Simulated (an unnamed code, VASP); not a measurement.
Zn4O in VASP and in the unnamed code

```
Zn O
1.0
     3.00083    0.00000    0.00000
    -1.50042    2.59880    0.00000
     0.00000    0.00000    8.68382
Zn O
4 1
Direct
  0.66667 0.33333 0.84889
  0.33333 0.66667 0.15111
  0.33333 0.66667 0.61456
  0.66667 0.33333 0.38544
  0.00000 0.00000 0.00000
```

Alike in both runs: functional PBE; k mesh 6 × 6 × 2; occupations gaussian, width 0.2 eV; no spin polarisation.

The unnamed code relaxed the structure, and its values are those at the end. VASP's run is a single point on that final structure, the one shown.

|  | VASP | unnamed code |
| --- | --- | --- |
| version | VASP 6.6.1 | unnamed code |
| potentials or method | VASP PAW PBE potentials, release 64 (Zn, O) | scalar-relativistic, plane waves, PAW |
| plane-wave cutoff (eV) | 520 | 420 |
| valence electrons in the cell | 54 | 54 |

|  | VASP | unnamed code | unnamed code less VASP |
| --- | --- | --- | --- |
| gap on the k mesh at the Fermi level (eV) | none | none | - |
| pressure (GPa) | 0.7 | 0.3 | -0.45 |
| rms of the force components (eV/Å) | 0.029 | 0.018 | -0.0117 |

A gap of «none» marks a metal or a gap that the smearing closes.

The k mesh is coarse, so the values compare programs but aren't converged.

Time and hardware:

- unnamed code: 7.1 s of wall time on 1 thread of an Intel Xeon 6975P-C (Granite Rapids), started by `dft run input.yaml --threads 1 --pin off --max-ram 2560MiB --backend cpu --events-out ev --progress --plain --runs-dir out`.

Each run was timed once on a host shared with other jobs, which can slow it. The unnamed code's time covers its whole relaxation, of 5 steps. The unnamed code was a development build.
